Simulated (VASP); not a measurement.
A run of VASP 6.6.1 is set up as follows.

Contents of INCAR:

```
PREC = Accurate ; ENCUT = 520
EDIFF = 1E-6 ; ISMEAR = -1
SIGMA = 0.05 ; LREAL = F
LASPH = T ; NELM = 150
ALGO = Fast ; ISIF = 2
LWAVE = F ; LCHARG = F
ISPIN = 2 ; MAGMOM = 0 4
LORBIT = 11 ; LMAXMIX = 4
GGA = PE ; NBANDS = 24
```

File KPOINTS:

```
Automatic mesh
0
Gamma
  9 9 9
```

Contents of POSCAR:

```
MnHg
1.0
    3.2880000000      0.0000000000      0.0000000000
    0.0000000000      3.2880000000      0.0000000000
    0.0000000000      0.0000000000      3.3130000000
Hg Mn
1 1
Direct
    0.0000000000      0.0000000000      0.0000000000
    0.5000000000      0.5000000000      0.5000000000
```

Potentials or basis: VASP PAW PBE potentials, release 64 (Hg, Mn_pv).

The run is started by

```console
$ cat potpaw_PBE.64/Hg/POTCAR potpaw_PBE.64/Mn_pv/POTCAR > POTCAR
$ mpirun -np 1 vasp_std > vasp.out
```

Task: Estimate the net moment.

Result: 3.80 μB per cell.

Task: Estimate the pressure.

Result: 1.8 GPa.

Timing: the PBE single point behind this (2 atoms in its input) took 57 s (wall time) on one MPI rank of AMD EPYC 9R45 (Zen 5). The host was shared with other jobs, which can slow a run.
